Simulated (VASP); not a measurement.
# Tb (Fm-3m) in VASP: single point with PBEsol

Aim: the single point of Tb with PBEsol.

All numbers are computed with VASP 6.6.1; they aren't measurements. Logs are shortened: lines on timing, memory, paths and dates and some standing lists are left out, and cuts for length are marked.

## 1. The cell of the first run

It takes space group Fm-3m (No. 225, cubic). Conventional cell: a = 5.040 Å, b = 5.040 Å, c = 5.040 Å, α = 90.00°, β = 90.00°, γ = 90.00°. Tb (site symmetry m-3m) has 12 Tb at 3.56 Å within 4.7 Å.

This isn't the form of Tb at room conditions, which is hcp.

## 2. Single point, PBEsol, collinear spin, ferromagnetic start

File INCAR:

```
SYSTEM = Tb
PREC = Accurate
ENCUT = 600
EDIFF = 1E-6
ISMEAR = 0
SIGMA = 0.05
LREAL = .FALSE.
LASPH = .TRUE.
NELM = 200
ALGO = Normal
ISIF = 2
LWAVE = .FALSE.
LCHARG = .FALSE.
ISPIN = 2
MAGMOM = 6
LORBIT = 11
LMAXMIX = 6
GGA = PS
NBANDS = 20
GGA_COMPAT = .FALSE.
```

File KPOINTS:

```
Automatic mesh
0
G
  6 6 6
  0 0 0
```

File POSCAR:

```
Tb
1.0
    0.0000000000      2.5199650900      2.5199650900
    2.5199650900      0.0000000000      2.5199650900
    2.5199650900      2.5199650900      0.0000000000
Tb
1
Direct
    0.0000000000      0.0000000000      0.0000000000
```

Potentials or basis: VASP PAW PBE potentials, release 64 (Tb).

The run is started by

```console
> cat potpaw_PBE.64/Tb/POTCAR > POTCAR
> mpirun -np 1 vasp_std > vasp.out
```

OUTCAR:

```text
SYSTEM = Tb
   PREC = Accurate
   ENCUT = 600
   EDIFF = 1E-6
   ISMEAR = 0
   LREAL = .FALSE.
   LASPH = .TRUE.
   NELM = 200
   ISIF = 2
   ISPIN = 2
   LORBIT = 11
   GGA = PS

 ion  position               nearest neighbor table
   1  0.000  0.000  0.000-

  LATTYP: Found a face centered cubic cell.
 ALAT       =     5.0399301800

  Lattice vectors:

 A1 = (   0.0000000000,   2.5199650900,   2.5199650900)
 A2 = (   2.5199650900,   0.0000000000,   2.5199650900)
 A3 = (   2.5199650900,   2.5199650900,   0.0000000000)

Analysis of symmetry for initial positions (statically):
=====================================================================
 Subroutine PRICEL returns:
 Original cell was already a primitive cell.

 Routine SETGRP: Setting up the symmetry group for a
 face centered cubic supercell.

 Subroutine GETGRP returns: Found 48 space group operations
 (whereof 48 operations were pure point group operations)
 out of a pool of 48 trial point group operations.

The static configuration has the point symmetry O_h .

Analysis of symmetry for dynamics (positions and initial velocities):
=====================================================================
 Subroutine PRICEL returns:
 Original cell was already a primitive cell.

 Routine SETGRP: Setting up the symmetry group for a
 face centered cubic supercell.

 Subroutine GETGRP returns: Found 48 space group operations
 (whereof 48 operations were pure point group operations)
 out of a pool of 48 trial point group operations.

The dynamic configuration has the point symmetry O_h .

Analysis of structural, dynamic, and magnetic symmetry:
=====================================================================
 Subroutine PRICEL returns:
 Original cell was already a primitive cell.

 Routine SETGRP: Setting up the symmetry group for a
 face centered cubic supercell.

 Subroutine GETGRP returns: Found 48 space group operations
 (whereof 48 operations were pure point group operations)
 out of a pool of 48 trial point group operations.

The overall configuration has the point symmetry O_h .

 Subroutine INISYM returns: Found 48 space group operations
 (whereof 48 operations are pure point group operations),
 and found     1 'primitive' translations

----------------------------------------------------------------------------------------

                                     Primitive cell

  volume of cell :      32.0047

  direct lattice vectors                    reciprocal lattice vectors
     0.000000000  2.519965090  2.519965090    -0.198415447  0.198415447  0.198415447
     2.519965090  0.000000000  2.519965090     0.198415447 -0.198415447  0.198415447
     2.519965090  2.519965090  0.000000000     0.198415447  0.198415447 -0.198415447

  length of vectors
     3.563768807  3.563768807  3.563768807     0.343665635  0.343665635  0.343665635

  position of ions in fractional coordinates (direct lattice)
     0.000000000  0.000000000  0.000000000

  ion indices of the primitive-cell ions
   primitive index   ion index
                 1           1

----------------------------------------------------------------------------------------

 KPOINTS: Automatic mesh

Automatic generation of k-mesh.
 Grid dimensions read from file:
 generate k-points for:    6    6    6

 Generating k-lattice:

  Cartesian coordinates                     Fractional coordinates (reciprocal lattice)
    -0.033069241  0.033069241  0.033069241     0.166666667  0.000000000  0.000000000
     0.033069241 -0.033069241  0.033069241     0.000000000  0.166666667  0.000000000
     0.033069241  0.033069241 -0.033069241     0.000000000  0.000000000  0.166666667

  Length of vectors
     0.057277606  0.057277606  0.057277606

  Shift w.r.t. Gamma in fractional coordinates (k-lattice)
     0.000000000  0.000000000  0.000000000

 Subroutine IBZKPT returns following result:
 ===========================================

 Found     16 irreducible k-points:

 Following reciprocal coordinates:
            Coordinates               Weight
  0.000000  0.000000  0.000000      1.000000
  0.166667  0.000000  0.000000      8.000000
  0.333333  0.000000  0.000000      8.000000
  0.500000  0.000000  0.000000      4.000000
  0.166667  0.166667  0.000000      6.000000
  0.333333  0.166667  0.000000     24.000000
[... 8 lines left out ...]
 -0.333333  0.333333  0.166667     24.000000
 -0.333333  0.500000  0.166667     12.000000
   k-points           NKPTS =     16   k-points in BZ     NKDIM =     16   number of bands    NBANDS=     20
   number of dos      NEDOS =    301   number of ions     NIONS =      1
   total plane-waves  NPLWV =  21952
   dimension x,y,z NGX =    28 NGY =   28 NGZ =   28
   dimension x,y,z NGXF=    56 NGYF=   56 NGZF=   56
   ions per type =               1
   NGX,Y,Z   is equivalent  to a cutoff of  13.06, 13.06, 13.06 a.u.
   NGXF,Y,Z  is equivalent  to a cutoff of  26.12, 26.12, 26.12 a.u.
 SYSTEM =  Tb
   PREC   = accura    normal or accurate (medium, high low for compatibility)
   ISTART =      0    job   : 0-new  1-cont  2-samecut
   ICHARG =      2    charge: 1-file 2-atom 10-const
   ISPIN  =      2    spin polarized calculation?
   LNONCOLLINEAR =      F non collinear calculations
   LSORBIT =      F    spin-orbit coupling
   LASPH  =      T    aspherical Exc in radial PAW
   ENCUT  =  600.0 eV  44.10 Ry    6.64 a.u.   7.12  7.12  7.12*2*pi/ulx,y,z
   NELM   =    200;   NELMIN=  2; NELMDL= -5     # of ELM steps
   EDIFF  = 0.1E-05   stopping-criterion for ELM
   LREAL  =      F    real-space projection
   EDIFFG = 0.1E-04   stopping-criterion for IOM
   NSW    =      0    number of steps for IOM
   IBRION =     -1    ionic relax: 0-MD 1-quasi-New 2-CG
   NFREE  =      0    steps in history (QN), initial steepest desc. (CG)
   ISIF   =      2    stress and relaxation
   ISYM   =      2    0-nonsym 1-usesym 2-fastsym
   POTIM  = 0.5000    time-step for ionic-motion
   TEBEG  =    0.0;   TEEND  =   0.0 temperature during run
   PSTRESS=    0.0 pullay stress
   NELECT =      19.0000    total number of electrons
   NUPDOWN=      -1.0000    fix difference up-down
   EMIN   =  10.00;   EMAX   =-10.00  energy-range for DOS
   EFERMI =   0.00;   METHOD = LEGACY
   ISMEAR =     0;   SIGMA  =   0.05  broadening in eV -4-tet -1-fermi 0-gaus
   EFERMI_NEDOS =   21; number of points for ismear=-14 and -15
   IALGO  =     38    algorithm
   IMIX   =      4    mixing-type and parameters
     AMIX     =   0.40;   BMIX     =  1.00
     AMIX_MAG =   1.60;   BMIX_MAG =  1.00
  volume/ion in A,a.u.               =      32.00       215.98
  Fermi-wavevector in a.u.,A,eV,Ry     =   1.375904  2.600082 25.757355  1.893112
  Thomas-Fermi vector in A             =   2.501197
   LORBIT       =     11    0 simple, 1 ext, 2 COOP (PROOUT), +10 PAW based schemes
   GGA     = PS    functional components
   LHFCALC =     F    Hartree Fock is set to
   AEXX    =    0.0000 exact exchange contribution
   IVDW    =     0    specifies the selected vdW correction
   LEPSILON=     F    determine dielectric tensor
   LRPA    =     F    only Hartree local field effects (RPA)
 spin polarized calculation
 Gauss-broadening in eV      SIGMA  =   0.05
  energy-cutoff  :      600.00
  volume of cell :       32.00
 maximum number of plane-waves:      1090
   NGX = 15   NGY = 15   NGZ = 15

 number of electron      19.0000007 magnetization       5.9361095

 Free energy of the ion-electron system (eV)
  ---------------------------------------------------
  ext. energy  EPLUGINS =         0.00000000
  ---------------------------------------------------
  free energy    TOTEN  =        -9.84055561 eV

  energy without entropy =       -9.83192661  energy(sigma->0) =       -9.83624111

 E-fermi :   2.7263     XC(G=0): -10.2474

 val. band max:        2.7148488587   @ k =   0.3333   0.0000   0.0000
 cond. band min:       2.7286036896   @ k =  -0.1667   0.1667   0.0000
 fundamental gap:      0.0137548309
 Fermi energy:         2.7262974613

 spin component 1

 k-point     1 :       0.0000    0.0000    0.0000
  band No.  band energies     occupation
      1     -43.3909      1.00000
      2     -19.6251      1.00000
      3     -19.6251      1.00000
      4     -19.6251      1.00000
      5      -2.2201      1.00000
      6      -1.4352      1.00000
[... 12 lines left out ...]
     19      15.6586      0.00000
     20      15.6586      0.00000

 k-point     2 :       0.1667    0.0000    0.0000
  band No.  band energies     occupation
      1     -43.3757      1.00000
      2     -19.8126      1.00000
      3     -19.6489      1.00000
      4     -19.6489      1.00000
      5      -1.4952      1.00000
      6      -1.4612      1.00000
[... 314 lines left out ...]
 k-point    16 :      -0.3333    0.5000    0.1667
  band No.  band energies     occupation
      1     -43.3095      1.00000
      2     -20.1917      1.00000
      3     -19.9866      1.00000
      4     -19.8883      1.00000
      5      -1.5381      1.00000
      6      -1.5369      1.00000
[... 12 lines left out ...]
     19      11.3041      0.00000
     20      14.2597      0.00000
 Fermi energy:         2.7262974613

 spin component 2

 k-point     1 :       0.0000    0.0000    0.0000
  band No.  band energies     occupation
      1     -40.8252      1.00000
      2     -17.7205      1.00000
      3     -17.7205      1.00000
      4     -17.7205      1.00000
      5      -1.8470      1.00000
      6       2.4613      1.00000
[... 12 lines left out ...]
     19      16.0327      0.00000
     20      16.0327      0.00000

 k-point     2 :       0.1667    0.0000    0.0000
  band No.  band energies     occupation
      1     -40.8064      1.00000
      2     -17.9488      1.00000
      3     -17.7485      1.00000
      4     -17.7485      1.00000
      5      -1.0872      1.00000
      6       2.4535      1.00000
[... 314 lines left out ...]
 k-point    16 :      -0.3333    0.5000    0.1667
  band No.  band energies     occupation
      1     -40.7245      1.00000
      2     -18.3995      1.00000
      3     -18.1526      1.00000
      4     -18.0348      1.00000
      5       1.8556      1.00000
      6       2.6415      0.99178
[... 12 lines left out ...]
     19      11.9853      0.00000
     20      15.1994      0.00000

------------------------ aborting loop because EDIFF is reached ----------------------------------------

  FORCE on cell =-STRESS in cart. coord.  units (eV):
  Direction    XX          YY          ZZ          XY          YZ          ZX
  --------------------------------------------------------------------------------------
  -------------------------------------------------------------------------------------
  Total       -0.6300177     -0.6300177     -0.6300177     -0.0000000     -0.0000000      0.0000000
  in kB      -31.5391344    -31.5391344    -31.5391344     -0.0000000     -0.0000000      0.0000000
  external PRESSURE =     -31.5391344 kB  Pullay stress =       0.0000000 kB

 VOLUME and BASIS-vectors are now :
 -----------------------------------------------------------------------------
  energy-cutoff  :      600.00
  volume of cell :       32.00
      direct lattice vectors                 reciprocal lattice vectors
     0.000000000  2.519965090  2.519965090    -0.198415447  0.198415447  0.198415447
     2.519965090  0.000000000  2.519965090     0.198415447 -0.198415447  0.198415447
     2.519965090  2.519965090  0.000000000     0.198415447  0.198415447 -0.198415447

 POSITION                                       TOTAL-FORCE (eV/Angst)
 -----------------------------------------------------------------------------------
      0.00000      0.00000      0.00000         0.000000      0.000000     -0.000000
 -----------------------------------------------------------------------------------
    total drift:                               -0.000000     -0.000000     -0.000000

  FREE ENERGIE OF THE ION-ELECTRON SYSTEM (eV)
  ---------------------------------------------------
  free  energy   TOTEN  =        -9.8405556066 eV

  energy  without entropy=       -9.8319266099  energy(sigma->0) =       -9.83624111

 total charge

# of ion       s       p       d       f       tot
--------------------------------------------------
    1        2.087   5.578   0.527   8.098  16.290

 magnetization (x)

# of ion       s       p       d       f       tot
--------------------------------------------------
    1        0.002  -0.045   0.076   5.703   5.737
```

It took 79 s on 1 thread of Intel Xeon 8481C, shared host; peak memory 0.19 GiB.

What came out:

```
Free energy                                           : -9.8406 eV
Pressure                                              : -3.2 GPa
Net moment                                            : 5.94 μB per cell
Site moments                                          : Tb +5.74 μB
Valence electrons inside the program's atomic spheres : Tb 16.29
```

Levels at points of the mesh, in eV from the Fermi level:
Spin up:
| k point | band 8 | band 9 | band 10 | band 11 | band 12 | band 13 | band 14 | band 15 | band 16 | band 17 |
| --- | --- | --- | --- | --- | --- | --- | --- | --- | --- | --- |
| (0.00, 0.00, 0.00) | -4.16 | -4.15 | -4.15 | -4.15 | -3.74 | 1.83 | 1.83 | 1.83 | 4.09 | 4.09 |
| (0.50, 0.00, 0.00) | -4.15 | -4.08 | -4.08 | -3.62 | -2.19 | 1.15 | 1.62 | 1.62 | 5.88 | 5.88 |
| (0.50, 0.50, 0.00) | -4.12 | -4.09 | -4.09 | -3.58 | -1.98 | -1.05 | 2.72 | 5.85 | 6.44 | 6.44 |
Spin down:
| k point | band 2 | band 3 | band 4 | band 5 | band 6 | band 7 | band 8 | band 9 | band 10 | band 11 |
| --- | --- | --- | --- | --- | --- | --- | --- | --- | --- | --- |
| (0.00, 0.00, 0.00) | -20.45 | -20.45 | -20.45 | -4.57 | -0.26 | 0.08 | 0.08 | 0.08 | 0.65 | 0.65 |
| (0.50, 0.00, 0.00) | -21.30 | -20.56 | -20.56 | -1.76 | -0.12 | 0.01 | 0.22 | 0.22 | 0.45 | 0.45 |
| (0.50, 0.50, 0.00) | -21.24 | -20.75 | -20.75 | -1.60 | -0.58 | 0.06 | 0.12 | 0.22 | 0.22 | 0.44 |

Caveat: the magnetic or orbital state may not be the lowest; the cell stands under tension; the PAW data sets were made with another functional, which shifts forces and pressure a little; spin-orbit coupling is left out, which moves the levels of the heavy elements; semilocal functionals describe open f shells poorly, which spoils levels, moments and volumes.
